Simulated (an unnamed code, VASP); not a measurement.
InSe2 in VASP and in the unnamed code

Contents of INCAR:

```
PREC = Accurate
ENCUT = 500
EDIFF = 1E-6
ISMEAR = 0
SIGMA = 0.15
LREAL = F
LASPH = T
NELM = 120
ALGO = Normal
ISIF = 2
LWAVE = F
LCHARG = T
GGA = PS
LELF = T
LVHAR = T
NBANDS = 34
GGA_COMPAT = F
```

File KPOINTS:

```
regular mesh
0
Gamma
  12 12 6
```

The input POSCAR:

```
InSe2
1.0
    4.0453316432      0.0000000000      0.0000000000
    0.0000000000      4.0453316432      0.0000000000
    0.0000000000      0.0000000000      9.2771590573
In Se
2 4
Direct
    0.0000000000      0.5000000000      0.7051305474
    0.5000000000      0.0000000000      0.2948694526
    0.0000000000      0.5000000000      0.3669976431
    0.5000000000      0.0000000000      0.6330023569
    0.0000000000      0.0000000000      0.0000000000
    0.5000000000      0.5000000000      0.0000000000
```

Input for the unnamed code:

```yaml
crystal:
  lattice:
    - [4.0453316432, 0.0, 0.0]
    - [0.0, 4.0453316432, 0.0]
    - [0.0, 0.0, 9.2771590573]
  atoms:
    - { symbol: In, position: [0.0, 0.5, 0.7051305474] }
    - { symbol: In, position: [0.5, 0.0, 0.2948694526] }
    - { symbol: Se, position: [0.0, 0.5, 0.3669976431] }
    - { symbol: Se, position: [0.5, 0.0, 0.6330023569] }
    - { symbol: Se, position: [0.0, 0.0, 0.0] }
    - { symbol: Se, position: [0.5, 0.5, 0.0] }
basis:
  ecutwfc: 420
kpoints:
  mp_grid: { grid: [12, 12, 6] }
hamiltonian:
  xc: pbesol
  pseudopotentials: { kind: paw, paw: { folder: soft_1 } }
scf:
  occupations: { method: gaussian, width: 0.15 }
output:
  forces: true
  stress: true
  eigenvalues: true
```

Alike in both runs: task single point; functional PBEsol; k mesh 12 × 12 × 6; occupations gaussian, width 0.15 eV; no spin polarisation.

```csv
,VASP,unnamed code
version,VASP 6.6.1,unnamed code
potentials or method,"VASP PAW PBE potentials, release 64 (In_d, Se)","scalar-relativistic, plane waves, PAW"
plane-wave cutoff (eV),500,420
valence electrons in the cell,50,90
```

|  | VASP | unnamed code | unnamed code less VASP |
| --- | --- | --- | --- |
| gap on the k mesh at the Fermi level (eV) | none | none | - |
| pressure (GPa) | -6.5 | -6.5 | -0.05 |
| traceless stress, the component that is largest in VASP (GPa) | 4.46 | 4.47 | +0.016 |
| rms of the force components (eV/Å) | 0.127 | 0.127 | +0.0002 |

VASP's potentials were made for PBE, not for PBEsol, and the unnamed code warns of the same on its side. Atom by atom the forces differ by 0.000 eV/Å (rms over components). A gap of «none» marks a metal or a gap that the smearing closes. With one functional, cell and mesh, what is left measures potentials, basis and numerics. VASP's potentials hold 50 valence electrons a cell and the unnamed code's 90, so a difference there can come from the potentials and not from the codes.

Time and hardware:

- unnamed code: 37 s of wall time on 4 threads of an Arm Neoverse N1, started by `dft run input.yaml --threads 4 --pin off --max-ram 8192MiB --backend cpu --events-out ev --progress --plain --runs-dir out`.

Each run was timed once on a host shared with other jobs, which can slow it. A time includes anything else that the run computed. The unnamed code was a development build. These times show the scale of the cost.
